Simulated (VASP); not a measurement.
Wanted: the native input for a VASP 6.6.1 run.

```
Task                   : single point
Functional             : PBE
Dispersion             : D3(BJ)
Potentials or basis    : VASP PAW PBE potentials, release 64 (Ti_sv, C)
Cutoff                 : 600 eV
k mesh                 : 12 × 12 × 12
Occupations            : fermi-dirac, width 0.15 eV
Spin                   : no spin polarisation
Dipole correction      : no
Further INCAR settings : ALGO = Normal; EDIFF = 1e-06; NBANDS = 15
```

The structure of TiC lies in POSCAR:

```
TiC
1.0
    0.0000000000      2.1457821632      2.1457821632
    2.1457821632      0.0000000000      2.1457821632
    2.1457821632      2.1457821632      0.0000000000
Ti C
1 1
Direct
    0.0000000000      0.0000000000      0.0000000000
    0.5000000000      0.5000000000      0.5000000000
```

The input as run:

INCAR

```
ALGO = Normal ; EDIFF = 1E-6
ENCUT = 600 ; GGA = PE
GGA_COMPAT = False ; ISIF = 2
ISMEAR = -1 ; IVDW = 12
LASPH = True ; LCHARG = False
LREAL = False ; LWAVE = False
NBANDS = 15 ; NELM = 120
PREC = Accurate ; SIGMA = 0.15
```

KPOINTS

```
k-points
0
Gamma
  12 12 12
```

Potentials or basis: VASP PAW PBE potentials, release 64 (Ti_sv, C).

The run is started by

```sh
$ cat potpaw_PBE.64/Ti_sv/POTCAR potpaw_PBE.64/C/POTCAR > POTCAR
$ mpirun -np 1 vasp_std > vasp.out
```

Results of the run:

* Pressure: 0.1 GPa
* Band gap on the k mesh: zero (bands 8 and 9 overlap by 1.12 eV)
* Dispersion energy per atom: -0.458 eV

It took 13 s on 1 thread of Intel Xeon 8481C (shared host), peak memory 0.17 GiB.
